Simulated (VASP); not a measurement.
# SiGe in VASP: a series of runs

Runs on SiGe. Level: PBE+D3(BJ). Tasks: single point.

Program: VASP 6.6.1. These are calculated values, not measurements. Logs are shortened: lines on timing, memory, paths and dates and some standing lists are left out, and cuts for length are marked.

## (1) The cell of the first run

The cell holds a slab with vacuum, 2 atoms: a = 3.921 Å, b = 3.921 Å, c = 18.676 Å, α = 90.00°, β = 90.00°, γ = 120.00°.

## (2) Single point, PBE+D3(BJ)

INCAR

```
SYSTEM = SiGe
ALGO     = Normal         ! electronic algorithm
DIPOL    = 0.5 0.5 0.257
EDIFF    = 1E-6           ! SCF threshold, eV
ENCUT    = 410            ! plane-wave cutoff, eV
GGA      = PE             ! functional
GGA_COMPAT= .False.      
IDIPOL   = 3            
ISIF     = 2              ! what is computed and relaxed
ISMEAR   = 0              ! smearing method
IVDW     = 12             ! dispersion correction
LASPH    = .True.         ! aspherical terms in the spheres
LCHARG   = .False.        ! write CHGCAR
LDIPOL   = .True.       
LREAL    = .False.        ! projectors in reciprocal space
LWAVE    = .False.        ! write WAVECAR
NBANDS   = 16             ! bands
NELM     = 120            ! most SCF steps
NELMDL   = -8           
PREC     = Accurate       ! precision mode
SIGMA    = 0.1            ! smearing width, eV
```

KPOINTS

```
k-points
0
Gamma
  9 9 1
  0 0 0
```

POSCAR

```
SiGe
1.0
    3.9206517267      0.0000000000      0.0000000000
   -1.9603258633      3.3953839947      0.0000000000
    0.0000000000      0.0000000000     18.6760188438
Si Ge
1 1
Direct
    0.3333333333      0.6666666667      0.2724354406
    0.6666666667      0.3333333333      0.2409507100
```

Potentials or basis: VASP PAW PBE potentials, release 64 (Si, Ge_d).

Command:

```
> cat potpaw_PBE.64/Si/POTCAR potpaw_PBE.64/Ge_d/POTCAR > POTCAR
> mpirun -np 1 vasp_std > vasp.out
```

OUTCAR:

```text
SYSTEM = SiGe
   EDIFF = 1E-6
   ENCUT = 410
   GGA = PE
   ISIF = 2
   ISMEAR = 0
   IVDW = 12
   LASPH = .True.
   LREAL = .False.
   NELM = 120
   NELMDL = -8
   PREC = Accurate
 IVDW          = 12

 ion  position               nearest neighbor table
   1  0.333  0.667  0.272-   2 2.34   2 2.34   2 2.34
   2  0.667  0.333  0.241-   1 2.34   1 2.34   1 2.34

  LATTYP: Found a hexagonal cell.
 ALAT       =     3.9206517267
 C/A-ratio  =     4.7634985573

  Lattice vectors:

 A1 = (   3.9206517267,   0.0000000000,   0.0000000000)
 A2 = (  -1.9603258633,   3.3953839947,   0.0000000000)
 A3 = (   0.0000000000,   0.0000000000,  18.6760188438)

Analysis of symmetry for initial positions (statically):
=====================================================================
 Subroutine PRICEL returns:
 Original cell was already a primitive cell.

 Routine SETGRP: Setting up the symmetry group for a
 hexagonal supercell.

 Subroutine GETGRP returns: Found  6 space group operations
 (whereof  6 operations were pure point group operations)
 out of a pool of 24 trial point group operations.

The static configuration has the point symmetry C_3v.

Analysis of symmetry for dynamics (positions and initial velocities):
=====================================================================
 Subroutine PRICEL returns:
 Original cell was already a primitive cell.

 Routine SETGRP: Setting up the symmetry group for a
 hexagonal supercell.

 Subroutine GETGRP returns: Found  6 space group operations
 (whereof  6 operations were pure point group operations)
 out of a pool of 24 trial point group operations.

The dynamic configuration has the point symmetry C_3v.

 Subroutine INISYM returns: Found  6 space group operations
 (whereof  6 operations are pure point group operations),
 and found     1 'primitive' translations

----------------------------------------------------------------------------------------

                                     Primitive cell

  volume of cell :     248.6174

  direct lattice vectors                    reciprocal lattice vectors
     3.920651727  0.000000000  0.000000000     0.255059635  0.147258749  0.000000000
    -1.960325863  3.395383995  0.000000000     0.000000000  0.294517498  0.000000000
     0.000000000  0.000000000 18.676018844     0.000000000  0.000000000  0.053544602

  length of vectors
     3.920651727  3.920651727 18.676018844     0.294517498  0.294517498  0.053544602

  position of ions in fractional coordinates (direct lattice)
     0.333333333  0.666666667  0.272435441
     0.666666667  0.333333333  0.240950710

  ion indices of the primitive-cell ions
   primitive index   ion index
                 1           1
                 2           2

----------------------------------------------------------------------------------------

 KPOINTS: k-points

Automatic generation of k-mesh.
 Grid dimensions read from file:
 generate k-points for:    9    9    1

 Generating k-lattice:

  Cartesian coordinates                     Fractional coordinates (reciprocal lattice)
     0.028339959  0.016362083  0.000000000     0.111111111  0.000000000  0.000000000
     0.000000000  0.032724166  0.000000000     0.000000000  0.111111111  0.000000000
     0.000000000  0.000000000  0.053544602     0.000000000  0.000000000  1.000000000

  Length of vectors
     0.032724166  0.032724166  0.053544602

  Shift w.r.t. Gamma in fractional coordinates (k-lattice)
     0.000000000  0.000000000  0.000000000

 Subroutine IBZKPT returns following result:
 ===========================================

 Found     12 irreducible k-points:

 Following reciprocal coordinates:
            Coordinates               Weight
  0.000000  0.000000  0.000000      1.000000
  0.111111 -0.000000  0.000000      6.000000
  0.222222 -0.000000  0.000000      6.000000
  0.333333  0.000000  0.000000      6.000000
  0.444444 -0.000000  0.000000      6.000000
  0.111111  0.111111  0.000000      6.000000
  0.222222  0.111111  0.000000     12.000000
  0.333333  0.111111  0.000000     12.000000
  0.444444  0.111111  0.000000      6.000000
  0.222222  0.222222  0.000000      6.000000
  0.333333  0.222222  0.000000     12.000000
  0.333333  0.333333  0.000000      2.000000
   k-points           NKPTS =     12   k-points in BZ     NKDIM =     12   number of bands    NBANDS=     16
   number of dos      NEDOS =    301   number of ions     NIONS =      2
   total plane-waves  NPLWV =  98784
   dimension x,y,z NGX =    28 NGY =   28 NGZ =  126
   dimension x,y,z NGXF=    56 NGYF=   56 NGZF=  252
   ions per type =               1   1
   NGX,Y,Z   is equivalent  to a cutoff of  11.87, 11.87, 11.22 a.u.
   NGXF,Y,Z  is equivalent  to a cutoff of  23.75, 23.75, 22.43 a.u.
 SYSTEM =  SiGe
   PREC   = accura    normal or accurate (medium, high low for compatibility)
   ISTART =      0    job   : 0-new  1-cont  2-samecut
   ICHARG =      2    charge: 1-file 2-atom 10-const
   ISPIN  =      1    spin polarized calculation?
   LNONCOLLINEAR =      F non collinear calculations
   LSORBIT =      F    spin-orbit coupling
   LASPH  =      T    aspherical Exc in radial PAW
   ENCUT  =  410.0 eV  30.13 Ry    5.49 a.u.   6.47  6.47 30.83*2*pi/ulx,y,z
   NELM   =    120;   NELMIN=  2; NELMDL= -8     # of ELM steps
   EDIFF  = 0.1E-05   stopping-criterion for ELM
   LREAL  =      F    real-space projection
   EDIFFG = 0.1E-04   stopping-criterion for IOM
   NSW    =      0    number of steps for IOM
   IBRION =     -1    ionic relax: 0-MD 1-quasi-New 2-CG
   NFREE  =      0    steps in history (QN), initial steepest desc. (CG)
   ISIF   =      2    stress and relaxation
   ISYM   =      2    0-nonsym 1-usesym 2-fastsym
   POTIM  = 0.5000    time-step for ionic-motion
   TEBEG  =    0.0;   TEEND  =   0.0 temperature during run
   PSTRESS=    0.0 pullay stress
   NELECT =      18.0000    total number of electrons
   NUPDOWN=      -1.0000    fix difference up-down
   EMIN   =  10.00;   EMAX   =-10.00  energy-range for DOS
   EFERMI =   0.00;   METHOD = LEGACY
   ISMEAR =     0;   SIGMA  =   0.10  broadening in eV -4-tet -1-fermi 0-gaus
   EFERMI_NEDOS =   21; number of points for ismear=-14 and -15
   IALGO  =     38    algorithm
   IMIX   =      4    mixing-type and parameters
     AMIX     =   0.40;   BMIX     =  1.00
     AMIX_MAG =   1.60;   BMIX_MAG =  1.00
  volume/ion in A,a.u.               =     124.31       838.88
  Fermi-wavevector in a.u.,A,eV,Ry     =   0.682321  1.289399  6.334348  0.465561
  Thomas-Fermi vector in A             =   1.761360
   LORBIT       =      0    0 simple, 1 ext, 2 COOP (PROOUT), +10 PAW based schemes
   GGA     = PE    functional components
   LHFCALC =     F    Hartree Fock is set to
   AEXX    =    0.0000 exact exchange contribution
   IVDW    =    12    specifies the selected vdW correction
   LEPSILON=     F    determine dielectric tensor
   LRPA    =     F    only Hartree local field effects (RPA)
 non-spin polarized calculation
 Gauss-broadening in eV      SIGMA  =   0.10
  energy-cutoff  :      410.00
  volume of cell :      248.62
 maximum number of plane-waves:      4741
 NGX is ok and might be reduce to    28
   NGX = 13   NGY = 13   NGZ = 61

 dipolmoment           0.000000      0.000000     -0.000008 electrons x Angstroem

 number of electron      17.9999995 magnetization

 dipolmoment           0.000000      0.000000      0.007432 electrons x Angstroem

 Free energy of the ion-electron system (eV)
  ---------------------------------------------------
  ext. energy  EPLUGINS =         0.00000000
  ---------------------------------------------------
  free energy    TOTEN  =        -8.76333967 eV

  energy without entropy =       -8.76055535  energy(sigma->0) =       -8.76194751

 E-fermi :  -2.8373     XC(G=0):  -2.3929

 val. band max:       -2.8398291085   @ k =   0.3333   0.3333   0.0000
 cond. band min:      -2.8347441209   @ k =   0.3333   0.3333   0.0000
 fundamental gap:      0.0050849876
 Fermi energy:        -2.8372866146

 k-point     1 :       0.0000    0.0000    0.0000
  band No.  band energies     occupation
      1     -27.2343      2.00000
      2     -27.2023      2.00000
      3     -27.2023      2.00000
      4     -27.1578      2.00000
      5     -27.1578      2.00000
      6     -14.1344      2.00000
[... 8 lines left out ...]
     15       1.7327      0.00000
     16       2.6968      0.00000

 k-point     2 :       0.1111   -0.0000    0.0000
  band No.  band energies     occupation
      1     -27.2335      2.00000
      2     -27.2027      2.00000
      3     -27.2023      2.00000
      4     -27.1579      2.00000
      5     -27.1567      2.00000
      6     -13.9938      2.00000
[... 8 lines left out ...]
     15       1.8595      0.00000
     16       2.6669      0.00000

 k-point     3 :       0.2222   -0.0000    0.0000
  band No.  band energies     occupation
      1     -27.2316      2.00000
      2     -27.2039      2.00000
      3     -27.2023      2.00000
      4     -27.1583      2.00000
      5     -27.1539      2.00000
      6     -13.5785      2.00000
[... 8 lines left out ...]
     15       2.4505      0.00000
     16       2.7658      0.00000

 k-point     4 :       0.3333    0.0000    0.0000
  band No.  band energies     occupation
      1     -27.2295      2.00000
      2     -27.2053      2.00000
      3     -27.2024      2.00000
      4     -27.1585      2.00000
      5     -27.1507      2.00000
      6     -12.9208      2.00000
[... 8 lines left out ...]
     15       3.6751      0.00000
     16       4.2935      0.00000
[... 96 lines left out ...]
 k-point    10 :       0.2222    0.2222    0.0000
  band No.  band energies     occupation
      1     -27.2283      2.00000
      2     -27.2054      2.00000
      3     -27.2028      2.00000
      4     -27.1573      2.00000
      5     -27.1508      2.00000
      6     -12.5339      2.00000
[... 8 lines left out ...]
     15       3.5098      0.00000
     16       3.7709      0.00000

 k-point    11 :       0.3333    0.2222    0.0000
  band No.  band energies     occupation
      1     -27.2272      2.00000
      2     -27.2058      2.00000
      3     -27.2032      2.00000
      4     -27.1564      2.00000
      5     -27.1503      2.00000
      6     -11.7986      2.00000
[... 8 lines left out ...]
     15       4.5028      0.00000
     16       4.6184      0.00000

 k-point    12 :       0.3333    0.3333    0.0000
  band No.  band energies     occupation
      1     -27.2267      2.00000
      2     -27.2057      2.00000
      3     -27.2036      2.00000
      4     -27.1551      2.00000
      5     -27.1513      2.00000
      6     -11.3421      2.00000
[... 8 lines left out ...]
     15       4.1227      0.00000
     16       4.3198      0.00000

------------------------ aborting loop because EDIFF is reached ----------------------------------------

 vacuum level on the upper side and lower side of the slab       (xc-potential included)        -0.079        -0.173

 Edisp (eV)   -0.34508

 E8    (eV) :    -0.1590

  FORCE on cell =-STRESS in cart. coord.  units (eV):
  Direction    XX          YY          ZZ          XY          YZ          ZX
  --------------------------------------------------------------------------------------
  -------------------------------------------------------------------------------------
  Total      -0.08129    -0.08129    -0.06402    -0.00000    -0.00000     0.00000
  in kB      -0.52389    -0.52389    -0.41254    -0.00000    -0.00000     0.00000
  external pressure =       -0.49 kB  Pullay stress =        0.00 kB

 VOLUME and BASIS-vectors are now :
 -----------------------------------------------------------------------------
  energy-cutoff  :      410.00
  volume of cell :      248.62
      direct lattice vectors                 reciprocal lattice vectors
     3.920651727  0.000000000  0.000000000     0.255059635  0.147258749  0.000000000
    -1.960325863  3.395383995  0.000000000     0.000000000  0.294517498  0.000000000
     0.000000000  0.000000000 18.676018844     0.000000000  0.000000000  0.053544602

 POSITION                                       TOTAL-FORCE (eV/Angst)
 -----------------------------------------------------------------------------------
     -0.00000      2.26359      5.08801         0.000000     -0.000000     -0.007872
      1.96033      1.13179      4.50000        -0.000000      0.000000      0.007872
 -----------------------------------------------------------------------------------
    total drift:                               -0.000002      0.000001      0.001965

  FREE ENERGIE OF THE ION-ELECTRON SYSTEM (eV)
  ---------------------------------------------------
  free  energy   TOTEN  =        -9.1084204085 eV

  energy  without entropy=       -9.1056360875  energy(sigma->0) =       -9.10702825

 vacuum level on the upper side and lower side of the slab         1.657         1.563
```

Run time: 54 s. Hardware: 1 thread of Intel Xeon Platinum 8259CL at 2.50GHz (Skylake/Cascade Lake), shared host; peak memory 0.31 GiB.

What came out:

```yaml
Free_energy: -9.1084 eV
Largest_force: 0.008 eV/Å
Dispersion_energy_per_atom: -0.173 eV
```

Forces in eV/Å, atoms in the order of the input:
```
Si   0.000  0.000 -0.008
Ge   0.000  0.000  0.008
```

Levels at points of the mesh, in eV from the Fermi level:
```
           k point  band 7  band 8  band 9  band 10  band 11  band 12
(0.00, 0.00, 0.00)   -3.29   -0.80   -0.80     1.28     2.41     3.53
```

## (3) Single point, PBE+D3(BJ)

This run uses another cell than the first one.

INCAR

```
SYSTEM = SiGe
PREC     = Accurate       ! precision mode
ENCUT    = 410            ! plane-wave cutoff, eV
EDIFF    = 1E-6           ! SCF threshold, eV
ISMEAR   = -5             ! smearing method
SIGMA    = 0.1            ! smearing width, eV
LREAL    = .FALSE.        ! projectors in reciprocal space
LASPH    = .TRUE.         ! aspherical terms in the spheres
NELM     = 120            ! most SCF steps
ALGO     = Normal         ! electronic algorithm
ISIF     = 2              ! what is computed and relaxed
LWAVE    = .FALSE.        ! write WAVECAR
LCHARG   = .FALSE.        ! write CHGCAR
LDIPOL   = .TRUE.       
IDIPOL   = 3            
DIPOL    = 0.5 0.5 0.500
GGA      = PE             ! functional
IVDW     = 12             ! dispersion correction
NBANDS   = 16             ! bands
GGA_COMPAT= .FALSE.      
NELMDL   = -8
```

KPOINTS

```
regular mesh
0
G
  12 12 1
  0 0 0
```

POSCAR

```
SiGe
1.0
    3.9206517267      0.0000000000      0.0000000000
   -1.9603258633      3.3953839947      0.0000000000
    0.0000000000      0.0000000000     28.0000000000
Si Ge
1 1
Direct
    0.3333333333      0.6666666667      0.5105001682
    0.6666666667      0.3333333333      0.4894998318
```

Potentials or basis: VASP PAW PBE potentials, release 64 (Si, Ge_d).

Command:

```
> cat potpaw_PBE.64/Si/POTCAR potpaw_PBE.64/Ge_d/POTCAR > POTCAR
> mpirun -np 1 vasp_std > vasp.out
```

Run time: 3.3 min. Hardware: 1 thread of Intel Xeon Platinum 8259CL at 2.50GHz (Skylake/Cascade Lake), shared host; peak memory 0.42 GiB.

Results (log left out):

| Property | Result |
| --- | --- |
| Free energy | -9.1103 eV |
| Largest force | 0.007 eV/Å |
| Band gap on the k mesh | zero (filled and empty bands touch) |
| Dispersion energy per atom | -0.172 eV |

Forces in eV/Å, atoms in the order of the input:
```
Si   0.000  0.000 -0.007
Ge   0.000  0.000  0.007
```

Levels at points of the mesh, in eV from the Fermi level:
```csv
k point,band 6,band 7,band 8,band 9,band 10,band 11,band 12,band 13
"(0.00, 0.00, 0.00)",-11.30,-3.29,-0.80,-0.80,1.28,2.41,3.53,3.53
"(0.50, 0.00, 0.00)",-9.19,-7.22,-2.31,-1.09,0.66,1.45,5.54,6.41
```

Caveat: tetrahedron occupations give inexact forces and stress in metals.
